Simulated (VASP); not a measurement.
**Ta: relaxation of the atoms with r2SCAN**

Ta, a slab with vacuum:

```
Ta
1.0
     4.67515    0.00000    0.00000
    -2.33757    4.04880    0.00000
     0.00000    0.00000   17.90860
Ta
3
Cartesian
  0.0000 1.3496 8.0000
  0.0000 4.0488 8.9543
  2.3376 2.6992 9.9086
```

- Program: VASP 6.6.1
- Task: relaxation of the atoms
- Functional: r2SCAN
- Potentials or basis: VASP PAW PBE potentials, release 64 (Ta_pv)
- Cutoff: 500 eV
- k mesh: 10 × 10 × 1
- Occupations: fermi-dirac, width 0.1 eV
- Spin: no spin polarisation
- Dipole correction: yes
- Further INCAR settings: ALGO = Normal; EDIFF = 1e-07; IBRION = 2; EDIFFG = -0.01; NSW = 60

```yaml
Energy_gained_by_relaxing: 418.6 meV/atom
Ionic_steps: 4
Largest_force_after_relaxing: 0.009 eV/Å
Band_gap_on_the_k_mesh: zero (an odd number of electrons rules out a gap without spin polarisation)
```

Forces on the atoms (eV/Å):
```
Ta   0.000  0.000  0.009
Ta   0.000  0.000  0.000
Ta   0.000  0.000 -0.009
```

Step by step:
```
step  energy change (eV)  largest force (eV/Å)  pressure (GPa)
   1              0.0000                2.5788           -4.76
   2             -0.5574                1.9011           -3.95
   3             -1.2555                0.0432           -1.39
   4             -1.2558                0.0085           -1.47
```

Final structure:
```cif
data_structure
_symmetry_space_group_name_H-M 'P 1'
_symmetry_Int_Tables_number 1
_cell_length_a 4.6751
_cell_length_b 4.6751
_cell_length_c 17.9086
_cell_angle_alpha 90.000
_cell_angle_beta 90.000
_cell_angle_gamma 120.000
_cell_volume 338.99
loop_
_atom_site_label
_atom_site_type_symbol
_atom_site_fract_x
_atom_site_fract_y
_atom_site_fract_z
_atom_site_occupancy
Ta1 Ta 0.16667 0.33333 0.47262 1
Ta2 Ta 0.50000 0.00000 0.50000 1
Ta3 Ta 0.83333 0.66667 0.52738 1
```

Levels at points of the mesh, in eV from the Fermi level:
| k point | band 13 | band 14 | band 15 | band 16 | band 17 | band 18 | band 19 | band 20 |
| --- | --- | --- | --- | --- | --- | --- | --- | --- |
| (0.00, 0.00, 0.00) | -0.83 | -0.83 | -0.80 | -0.28 | 0.26 | 0.26 | 1.29 | 2.59 |
| (0.50, 0.00, 0.00) | -1.51 | -1.50 | -0.73 | -0.73 | -0.60 | 0.51 | 1.69 | 1.93 |

Wall time 21 min on 4 MPI ranks on AMD EPYC 7R43 64-Core Processor (Zen 3), with other jobs on the host, peak memory 0.52 GiB a rank.

Caveat: the PAW data sets were made with another functional, which shifts forces and pressure a little; spin-orbit coupling is left out, which moves the levels of the heavy elements.
